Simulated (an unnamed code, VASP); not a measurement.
**One calculation of Ga2PtS4, two programs**

```
CELL_PARAMETERS angstrom
3.60180 0.00000 0.00000
-1.80090 3.11925 0.00000
0.00000 0.00000 15.12291
ATOMIC_POSITIONS crystal
Ga 0.33333 0.66667 0.41832
Ga 0.33333 0.66667 0.58169
Pt 0.00000 0.00000 0.99999
S 0.66667 0.33333 0.91973
S 0.33333 0.66667 0.08025
S 0.00000 0.00000 0.34582
S 0.00000 0.00000 0.65419
```

Alike in both runs: functional PBE; k mesh 12 × 12 × 2; occupations gaussian, width 0.02 eV; no spin polarisation.

The unnamed code relaxed the structure, and its values are those at the end. VASP's run is a single point on that final structure, the one shown.

```csv
,VASP,unnamed code
version,VASP 6.6.1,unnamed code
potentials or method,"VASP PAW PBE potentials, release 64 (Ga_d, Pt, S)","scalar-relativistic, plane waves, PAW"
plane-wave cutoff (eV),520,420
valence electrons in the cell,60,68
```

The unnamed code gave:

```
gap on the k mesh at the Fermi level (eV) : 1.53
least direct gap on the mesh (eV)         : 1.70
pressure (GPa)                            : 0.0
rms of the force components (eV/Å)        : 0.002
```

Task: Which values does VASP return?

Result: gap on the k mesh at the Fermi level (eV): 1.54; least direct gap on the mesh (eV): 1.71; pressure (GPa): -0.1; rms of the force components (eV/Å): 0.012.

VASP's potentials hold 60 valence electrons a cell and the unnamed code's 68, so a difference there can come from the potentials and not from the codes.

Neither program's run includes spin-orbit coupling.

Cost of the runs:

|  | unnamed code | VASP |
| --- | --- | --- |
| wall time | 59 s | not given |
| run on | 1 thread | 1 core |
| processor | Arm Neoverse V1 | Intel Xeon Platinum 8259CL (Skylake/Cascade Lake) |
| launch command | `dft run input.yaml --threads 1 --pin off --max-ram 2560MiB --backend cpu --events-out ev --progress --plain --runs-dir out` | `mpirun -np 1 vasp_std > vasp.out` |

Each run was timed once on a shared host, so it is rough. The unnamed code's time covers its whole relaxation, of 2 steps. The unnamed code was a development build. These times show the scale of the cost.
